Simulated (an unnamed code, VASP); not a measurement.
**One calculation of BaAl2B4, two programs**

```
Ba Al B
1.0
     3.95584    0.00000    0.00000
    -1.97792    3.42585    0.00000
     0.00000    0.00000    7.04783
Ba Al B
1 2 4
Direct
  0.00000 0.00000 0.00000
  0.00000 0.00000 0.65403
  0.00000 0.00000 0.34597
  0.33333 0.66667 0.92713
  0.66667 0.33333 0.92713
  0.66667 0.33333 0.07287
  0.33333 0.66667 0.07287
```

Alike in both runs: task single point; functional PBE; k mesh 6 × 6 × 4; occupations gaussian, width 0.1 eV; no spin polarisation.

```csv
,VASP,unnamed code
version,VASP 6.6.1,unnamed code
potentials or method,"VASP PAW PBE potentials, release 64 (Ba_sv, Al, B_h)","scalar-relativistic, plane waves, PAW"
plane-wave cutoff (eV),1230,420
valence electrons in the cell,28,28
```

|  | VASP | unnamed code | unnamed code less VASP |
| --- | --- | --- | --- |
| gap on the k mesh at the Fermi level (eV) | none | none | - |
| rms of the force components (eV/Å) | 24.752 | 23.906 | -0.8470 |

Atom by atom the forces differ by 0.849 eV/Å (rms over components). A gap of «none» marks a metal or a gap that the smearing closes. With one functional, cell and mesh, what is left measures potentials, basis and numerics.

Spin-orbit coupling is off throughout.

Run times:

- unnamed code: 2.9 s of wall time on 1 thread of an Arm Neoverse V2, started by `dft run input.yaml --threads 1 --pin off --max-ram 2048MiB --backend cpu --events-out ev --progress --plain --runs-dir out`.

Each time is that of a single run on a shared host, so it is rough. A time includes anything else that the run computed. The unnamed code was a development build.
